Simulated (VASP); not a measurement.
# Mg (P6_3/mmc) in VASP: further runs

Mg is run at these levels: LDA; tasks: single point, relaxation of cell and atoms.

Everything below comes from runs of VASP 6.6.1. Logs are shortened: lines on timing, memory, paths and dates and some standing lists are left out, and cuts for length are marked.

## Step 1: The cell of the first run

It takes space group P6_3/mmc (No. 194, hexagonal). The conventional cell has a = 3.132 Å, b = 3.132 Å, c = 5.085 Å, α = 90.00°, β = 90.00°, γ = 120.00°. Within 4.1 Å of Mg (site symmetry -6m2) lie 12 Mg at 3.12 to 3.13 Å.

## Step 2: Single point, LDA

INCAR

```
ALGO = Normal
EDIFF = 1E-6
ENCUT = 600
GGA_COMPAT = False
ISIF = 2
ISMEAR = -1
LASPH = True
LCHARG = False
LREAL = False
LWAVE = False
NBANDS = 9
NELM = 120
PREC = Accurate
SIGMA = 0.1
```

KPOINTS

```
k-points
0
Gamma
  11 11 6
```

POSCAR

```
Mg
1.0
    3.1324530967      0.0000000000      0.0000000000
   -1.5662265483      2.7127839579      0.0000000000
    0.0000000000      0.0000000000      5.0848352131
Mg
2
Direct
    0.3333333333      0.6666666667      0.2500000000
    0.6666666667      0.3333333333      0.7500000000
```

Potentials or basis: VASP PAW LDA potentials, release 64 (Mg).

Command:

```
> cat potpaw_LDA.64/Mg/POTCAR > POTCAR
> mpirun -np 1 vasp_std > vasp.out
```

OUTCAR:

```text
EDIFF = 1E-6
   ENCUT = 600
   ISIF = 2
   ISMEAR = -1
   LASPH = True
   LREAL = False
   NELM = 120
   PREC = Accurate

 ion  position               nearest neighbor table
   1  0.333  0.667  0.250-   2 3.12   2 3.12   2 3.12   2 3.12   2 3.12   2 3.12
   2  0.667  0.333  0.750-   1 3.12   1 3.12   1 3.12   1 3.12   1 3.12   1 3.12

  LATTYP: Found a hexagonal cell.
 ALAT       =     3.1324530967
 C/A-ratio  =     1.6232757702

  Lattice vectors:

 A1 = (   3.1324530967,   0.0000000000,   0.0000000000)
 A2 = (  -1.5662265483,   2.7127839579,   0.0000000000)
 A3 = (   0.0000000000,   0.0000000000,   5.0848352131)

Analysis of symmetry for initial positions (statically):
=====================================================================
 Subroutine PRICEL returns:
 Original cell was already a primitive cell.

 Routine SETGRP: Setting up the symmetry group for a
 hexagonal supercell.

 Subroutine GETGRP returns: Found 24 space group operations
 (whereof 12 operations were pure point group operations)
 out of a pool of 24 trial point group operations.

The static configuration has the point symmetry D_3d.
 The point group associated with its full space group is D_6h.

Analysis of symmetry for dynamics (positions and initial velocities):
=====================================================================
 Subroutine PRICEL returns:
 Original cell was already a primitive cell.

 Routine SETGRP: Setting up the symmetry group for a
 hexagonal supercell.

 Subroutine GETGRP returns: Found 24 space group operations
 (whereof 12 operations were pure point group operations)
 out of a pool of 24 trial point group operations.

The dynamic configuration has the point symmetry D_3d.
 The point group associated with its full space group is D_6h.

 Subroutine INISYM returns: Found 24 space group operations
 (whereof 12 operations are pure point group operations),
 and found     1 'primitive' translations

----------------------------------------------------------------------------------------

                                     Primitive cell

  volume of cell :      43.2092

  direct lattice vectors                    reciprocal lattice vectors
     3.132453097  0.000000000  0.000000000     0.319238619  0.184312502  0.000000000
    -1.566226548  2.712783958  0.000000000     0.000000000  0.368625005  0.000000000
     0.000000000  0.000000000  5.084835213     0.000000000  0.000000000  0.196663207

  length of vectors
     3.132453097  3.132453097  5.084835213     0.368625005  0.368625005  0.196663207

[... 87 lines left out ...]
   ISYM   =      2    0-nonsym 1-usesym 2-fastsym
   POTIM  = 0.5000    time-step for ionic-motion
   TEBEG  =    0.0;   TEEND  =   0.0 temperature during run
   PSTRESS=    0.0 pullay stress
   NELECT =       4.0000    total number of electrons
   NUPDOWN=      -1.0000    fix difference up-down
   EMIN   =  10.00;   EMAX   =-10.00  energy-range for DOS
   EFERMI =   0.00;   METHOD = LEGACY
   ISMEAR =    -1;   SIGMA  =   0.10  broadening in eV -4-tet -1-fermi 0-gaus
   EFERMI_NEDOS =   21; number of points for ismear=-14 and -15
   IALGO  =     38    algorithm
   IMIX   =      4    mixing-type and parameters
     AMIX     =   0.40;   BMIX     =  1.00
     AMIX_MAG =   1.60;   BMIX_MAG =  1.00
  volume/ion in A,a.u.               =      21.60       145.80
  Fermi-wavevector in a.u.,A,eV,Ry     =   0.740575  1.399485  7.462141  0.548452
  Thomas-Fermi vector in A             =   1.835010
   LORBIT       =      0    0 simple, 1 ext, 2 COOP (PROOUT), +10 PAW based schemes
   GGA     = CA    functional components
   LHFCALC =     F    Hartree Fock is set to
   AEXX    =    0.0000 exact exchange contribution
   IVDW    =     0    specifies the selected vdW correction
   LEPSILON=     F    determine dielectric tensor
   LRPA    =     F    only Hartree local field effects (RPA)
 non-spin polarized calculation
  energy-cutoff  :      600.00
  volume of cell :       43.21
 maximum number of plane-waves:      1460
 NGX is ok and might be reduce to    28

 number of electron       4.0000000 magnetization

 Free energy of the ion-electron system (eV)
  ---------------------------------------------------
  ext. energy  EPLUGINS =         0.00000000
  ---------------------------------------------------
  free energy    TOTEN  =        -3.64676649 eV

  energy without entropy =       -3.62930056  energy(sigma->0) =       -3.63803352

 E-fermi :   2.7880     XC(G=0):  -8.8773

 val. band max:        2.6483055726   @ k =   0.3636   0.2727   0.5000
 cond. band min:       2.8826152788   @ k =   0.1818   0.1818   0.0000
 fundamental gap:      0.2343097062
 Fermi energy:         2.7879974150

 k-point     1 :       0.0000    0.0000    0.0000
  band No.  band energies     occupation
      1      -4.3924      2.00000
      2       1.0409      2.00000
      3       1.5210      1.99999
      4      14.0392      0.00000
      5      14.0392      0.00000
      6      14.2072      0.00000
      7      14.2072      0.00000
      8      14.9616      0.00000
      9      16.7334      0.00000
[... 265 lines left out ...]
 k-point    24 :       0.1818    0.0909    0.1667
  band No.  band energies     occupation
      1      -3.0553      2.00000
      2       0.6870      2.00000
      3       4.3180      0.00000
      4       7.6055      0.00000
      5       9.2246      0.00000
      6      11.1317      0.00000
      7      12.6576      0.00000
      8      14.0453      0.00000
      9      14.5891      0.00000

 [... further k-points ...]

------------------------ aborting loop because EDIFF is reached ----------------------------------------

  FORCE on cell =-STRESS in cart. coord.  units (eV):
  Direction    XX          YY          ZZ          XY          YZ          ZX
  --------------------------------------------------------------------------------------
  -------------------------------------------------------------------------------------
  Total       -0.0887602     -0.0887602     -0.0894541     -0.0000000      0.0000000      0.0000000
  in kB       -3.2911853     -3.2911853     -3.3169124     -0.0000000      0.0000000      0.0000000
  external PRESSURE =      -3.2997610 kB  Pullay stress =       0.0000000 kB

 VOLUME and BASIS-vectors are now :
 -----------------------------------------------------------------------------
  energy-cutoff  :      600.00
  volume of cell :       43.21
      direct lattice vectors                 reciprocal lattice vectors
     3.132453097  0.000000000  0.000000000     0.319238619  0.184312502  0.000000000
    -1.566226548  2.712783958  0.000000000     0.000000000  0.368625005  0.000000000
     0.000000000  0.000000000  5.084835213     0.000000000  0.000000000  0.196663207

 POSITION                                       TOTAL-FORCE (eV/Angst)
 -----------------------------------------------------------------------------------
     -0.00000      1.80852      1.27121        -0.000000      0.000000      0.000000
      1.56623      0.90426      3.81363         0.000000     -0.000000      0.000000
 -----------------------------------------------------------------------------------
    total drift:                               -0.000000      0.000000     -0.000000

  FREE ENERGIE OF THE ION-ELECTRON SYSTEM (eV)
  ---------------------------------------------------
  free  energy   TOTEN  =        -3.6467664907 eV

  energy  without entropy=       -3.6293005574  energy(sigma->0) =       -3.63803352
```

stdout:

```text
POSCAR found type information on POSCAR Mg
 POSCAR found :  1 types and       2 ions
 scaLAPACK will be used
 LDA part: xc-table for (Slater(with rela. corr.)+CA(PZ))
 , standard interpolation
 POSCAR, INCAR and KPOINTS ok, starting setup
 FFT: planning ... GRIDC
 FFT: planning ... GRID_SOFT
 FFT: planning ... GRID
 WAVECAR not read
 entering main loop
```

It took 10 s on 1 thread of Intel Xeon 8481C, shared host; peak memory 0.17 GiB.

What came out:

- Free energy: -3.6468 eV
- Pressure: -0.3 GPa
- Band gap on the k mesh: zero (bands 2 and 3 overlap by 2.16 eV)

## Step 3: Relaxation of cell and atoms, LDA

This run uses another cell than the first one, of 23.24 Å³/atom.

INCAR

```
PREC = Accurate ; ENCUT = 600
EDIFF = 1E-7 ; ISMEAR = -1
SIGMA = 0.1 ; LREAL = False
LASPH = True ; NELM = 120
ALGO = Normal ; ISIF = 3
LWAVE = False ; LCHARG = False
IBRION = 2 ; NSW = 80
EDIFFG = -0.01 ; GGA_COMPAT = False
NELMIN = 4
```

KPOINTS

```
Automatic mesh
0
Gamma
  11 11 6
```

POSCAR

```
Mg
1.0
    3.2092715325      0.0000000000      0.0000000000
   -1.6046357662      2.7793106748      0.0000000000
    0.0000000000      0.0000000000      5.2103300000
Mg
2
Direct
    0.3333333333      0.6666666667      0.2500000000
    0.6666666667      0.3333333333      0.7500000000
```

Potentials or basis: VASP PAW LDA potentials, release 64 (Mg).

Command:

```
> cat potpaw_LDA.64/Mg/POTCAR > POTCAR
> mpirun -np 1 vasp_std > vasp.out
```

It took 37 s on 1 thread of Intel Xeon 8481C, shared host; peak memory 0.17 GiB.

It converged, with:

```
Free energy                           : -3.6471 eV
Relaxed volume                        : 21.45 Å³/atom
Relaxed cell                          : a = 3.125 Å, b = 3.125 Å, c = 5.074 Å, α = 90.00°, β = 90.00°, γ = 120.00°
Space group after relaxing (to 0.1 Å) : P6_3/mmc (No. 194)
Energy gained by relaxing             : 17.1 meV/atom
Ionic steps                           : 3
Pressure after relaxing               : 0.0 GPa
Band gap on the k mesh                : zero (bands 2 and 3 overlap by 2.16 eV)
```

Step by step:
```tsv
step	energy change (eV)	largest force (eV/Å)	pressure (GPa)	volume (Å³)
1	0.0000	0.0000	-2.83	46.47
2	-0.0318	0.0000	-0.83	43.77
3	-0.0342	0.0000	-0.04	42.90
```

Final structure:
```
Mg
1.0
     3.12454    0.00000    0.00000
    -1.56227    2.70593    0.00000
     0.00000    0.00000    5.07415
Mg
2
Direct
  0.33333 0.66667 0.25000
  0.66667 0.33333 0.75000
```

Levels at points of the mesh, in eV from the Fermi level:
| k point | band 1 | band 2 | band 3 | band 4 | band 5 |
| --- | --- | --- | --- | --- | --- |
| (0.00, 0.00, 0.00) | -7.21 | -1.76 | -1.27 | 11.30 | 11.30 |
| (0.00, 0.00, 0.50) | -5.76 | -5.76 | 5.22 | 5.22 | 12.05 |

The gap in the log of VASP goes by the Fermi energy; the results here count the filled bands.